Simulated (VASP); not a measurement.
Write the native input for VASP 6.6.1 that does the following.

| Property | Result |
| --- | --- |
| Task | single point |
| Functional | PBE |
| Dispersion | D3(BJ) |
| Potentials or basis | VASP PAW PBE potentials, release 64 (B, N, C, O) |
| Cutoff | 520 eV |
| k mesh | 1 × 1 × 1 |
| Occupations | fermi-dirac, width 0.05 eV |
| Spin | no spin polarisation |
| Dipole correction | no |
| Further INCAR settings | LREAL = Auto; ALGO = Normal; EDIFF = 1e-06; NBANDS = 92; NELMDL = -8 |

The structure of B16CN16O lies in POSCAR:

```
B16CN16O
1.0
   10.0400000000      0.0000000000      0.0000000000
   -5.0200000000      8.6948950000      0.0000000000
    0.0000000000      0.0000000000     13.0000000000
B N C O
16 16 1 1
Direct
    0.0028942194      0.0029513870      0.0713992308
    0.0003074526      0.2510009609      0.0731907692
    0.0066961238      0.4981842794      0.0942612308
    0.0068048443      0.7596122782      0.0816750769
    0.2543621461      0.0051318619      0.0829535385
    0.2529930139      0.2525637170      0.0741369231
    0.2560897096      0.5006347978      0.0619417692
    0.2578095525      0.7547149218      0.0924131538
    0.5041736244      0.0035301174      0.0818468462
    0.5037291470      0.2534250270      0.0833617692
    0.5035839507      0.5032824433      0.0731302308
    0.5047591950      0.7550946849      0.0732336923
    0.7526467727      0.0029359757      0.0719832308
    0.7516421377      0.2526703313      0.0832724615
    0.7491980345      0.5038978619      0.1043933846
    0.7517011658      0.7516367938      0.0708916923
    0.1695251634      0.0865198487      0.0762186154
    0.1689084902      0.3364149883      0.0687546154
    0.1691393172      0.5878370009      0.0468949231
    0.1708867091      0.8382246134      0.0861703846
    0.4194681560      0.0864657940      0.0841604615
    0.4185124822      0.3362500640      0.0775892308
    0.4193924353      0.5870910460      0.0681804615
    0.4238568684      0.8384460077      0.0828150000
    0.6697105234      0.0861094930      0.0768302308
    0.6678901547      0.3350038155      0.0888127692
    0.6671778077      0.5868384840      0.0751441538
    0.6703019141      0.8365588084      0.0696263846
    0.9195356152      0.0853533021      0.0700762308
    0.9173743748      0.3318435703      0.0826991538
    0.9246480605      0.5894558819      0.0906025385
    0.9199097620      0.8363994045      0.0707560769
    0.1566618865      0.6000399085      0.1630746154
   -0.1443854274      0.5730263563      0.1963552308
```

These files were run (other wordings do the same):

INCAR

```
  PREC = Accurate
  ENCUT = 520
  EDIFF = 1E-6
  ISMEAR = -1
  SIGMA = 0.05
  LREAL = Auto
  LASPH = True
  NELM = 120
  ALGO = Normal
  ISIF = 2
  LWAVE = False
  LCHARG = False
  GGA = PE
  IVDW = 12
  NBANDS = 92
  GGA_COMPAT = False
  NELMDL = -8
```

KPOINTS

```
regular mesh
0
Gamma
  1 1 1
```

Potentials or basis: VASP PAW PBE potentials, release 64 (B, N, C, O).

Launch:

```bash
$ cat potpaw_PBE.64/B/POTCAR potpaw_PBE.64/N/POTCAR potpaw_PBE.64/C/POTCAR potpaw_PBE.64/O/POTCAR > POTCAR
$ mpirun -np 1 vasp_gam > vasp.out
```

Results of the run:

| Property | Result |
| --- | --- |
| Largest force | 0.840 eV/Å |
| Band gap on the k mesh | 0.61 eV |
| Dispersion energy per atom | -0.079 eV |

Caveat: the k points lie up to 0.72 Å⁻¹ apart; there is no dipole correction, which matters where the two faces differ.

Wall time 7.9 min on 1 thread of Intel Xeon 8481C, with other jobs on the host, peak memory 1.1 GiB.
